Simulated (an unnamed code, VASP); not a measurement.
**SnSe2: VASP beside the unnamed code**

The input POSCAR:

```
SnSe2
1.0
    3.8351933202      0.0000000000      0.0000000000
   -1.9175966601      3.3213748437      0.0000000000
    0.0000000000      0.0000000000     30.0650267632
Sn Se
1 2
Direct
    0.0000000000      0.0000000000      0.2993511388
    0.3333333333      0.6666666667      0.3516920135
    0.6666666667      0.3333333333      0.2470102641
```

Contents of INCAR.step1:

```
SYSTEM = SnSe2
ALGO = Normal
DIPOL = 0.5 0.5 0.299
EDIFF = 1E-5
ENCUT = 400
GGA = PE
GGA_COMPAT = .False.
IDIPOL = 3
ISIF = 2
ISMEAR = 0
LASPH = .True.
LCHARG = .False.
LDIPOL = .True.
LREAL = .False.
LWAVE = .True.
NBANDS = 20
NELM = 120
NELMDL = -8
PREC = Accurate
SIGMA = 0.01
```

File INCAR.step2:

```
SYSTEM = SnSe2
ALGO = Normal
DIPOL = 0.5 0.5 0.299
EDIFF = 1E-6
ENCUT = 400
GGA = PE
GGA_COMPAT = .False.
HFSCREEN = 0.2079
IDIPOL = 3
ISIF = 2
ISMEAR = 0
ISTART = 1
LASPH = .True.
LCHARG = .False.
LDIPOL = .True.
LHFCALC = .True.
LREAL = .False.
LWAVE = .False.
NBANDS = 20
NELM = 120
PREC = Accurate
PRECFOCK = Normal
SIGMA = 0.01
```

Contents of KPOINTS:

```
k-points
0
Gamma
  6 6 1
  0 0 0
```

Input for the unnamed code:

```yaml
crystal:
  lattice:
    - [3.8351933202, 0.0, 0.0]
    - [-1.9175966601, 3.3213748437, 0.0]
    - [0.0, 0.0, 30.0650267632]
  atoms:
    - { symbol: Sn, position: [0.0, 0.0, 0.2993511388] }
    - { symbol: Se, position: [0.3333333333, 0.6666666667, 0.3516920135] }
    - { symbol: Se, position: [0.6666666667, 0.3333333333, 0.2470102641] }
  periodic: [true, true, false]
kpoints:
  mp_grid: { grid: [6, 6, 1] }
  band_path:
    path:
      - [0.0, 0.0, 0.0]
      - [0.5, 0.0, 0.0]
      - [0.3333333333, 0.3333333333, 0.0]
      - [0.0, 0.130208, 0.0]
      - [0.0, 0.5, 0.0]
    npoints: 1
hamiltonian:
  xc: hse06
scf:
  occupations: { method: fixed }
  n_extra_bands: 4
output:
  forces: true
  stress: true
  eigenvalues: true
```

Alike in both runs: task single point; functional HSE06; k mesh 6 × 6 × 1; no spin polarisation.

|  | VASP | unnamed code |
| --- | --- | --- |
| version | VASP 6.6.1 | unnamed code |
| potentials or method | VASP PAW PBE potentials, release 64 (Sn_d, Se) | plane waves, PAW |
| plane-wave cutoff (eV) | 400 | 420 |
| occupations | gaussian, width 0.01 eV | fixed |
| valence electrons in the cell | 26 | 46 |

The unnamed code gave:

```
gap on the k mesh at the Fermi level (eV) : 1.50
rms of the force components (eV/Å)        : 0.076
```

Problem. Which values does VASP return?

Solution. gap on the k mesh at the Fermi level (eV): 1.51; rms of the force components (eV/Å): 0.084.

Atom by atom the forces differ by 0.008 eV/Å (rms over components). VASP's potentials hold 26 valence electrons a cell and the unnamed code's 46, so a difference there can come from the potentials and not from the codes. The unnamed code's warnings: stress exchange threshold loose, stress scf threshold loose.

Time and hardware:

|  | VASP | unnamed code |
| --- | --- | --- |
| wall time | not given | 63 s |
| run on | 1 core | 2 threads |
| processor | Intel Xeon Platinum 8559C (Emerald Rapids) | AMD EPYC 7R13 (Zen 3) |
| GPUs | none | 1 NVIDIA H100 GPU |
| launch command | `mpirun -np 1 vasp_std > vasp.out` | not recorded |

Each run was timed once on a shared host, so it is rough. A time includes anything else that the run computed. The unnamed code was a development build.
